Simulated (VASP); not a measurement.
Input of a VASP 6.6.1 run:

File INCAR:

```
SYSTEM = H
  PREC = Accurate
  ENCUT = 400
  EDIFF = 1E-6
  ISMEAR = 0
  SIGMA = 0.01
  LREAL = .FALSE.
  LASPH = .TRUE.
  NELM = 120
  ALGO = Normal
  ISIF = 2
  LWAVE = .FALSE.
  LCHARG = .TRUE.
  GGA = PS
  LELF = .TRUE.
  LVHAR = .TRUE.
  NBANDS = 8
  GGA_COMPAT = .FALSE.
  NELMDL = -8
```

KPOINTS

```
regular mesh
0
G
  1 1 1
  0 0 0
```

File POSCAR:

```
H
1.0
   10.0000000000      0.0000000000      0.0000000000
    0.0000000000     10.5000000000      0.0000000000
    0.0000000000      0.0000000000     11.0000000000
H
2
Direct
    0.5000000000      0.5000000000      0.4655347898
    0.5000000000      0.5000000000      0.5344652102
```

Potentials or basis: VASP PAW PBE potentials, release 64 (H).

Launch:

```bash
$ cat potpaw_PBE.64/H/POTCAR > POTCAR
$ mpirun -np 1 vasp_gam > vasp.out
```

(1) Estimate the gap between the frontier levels.

(2) What does it give for the largest force?

Answers

(1) 9.97 eV.

(2) 0.032 eV/Å.

Caveat: the PAW data sets were made with another functional, which shifts forces and pressure a little.

Cost: the PBEsol single point behind this (2 atoms in its input) took 27 s of wall time on one MPI rank of AMD EPYC 9R45 (Zen 5). The host was shared, so the time is rough.
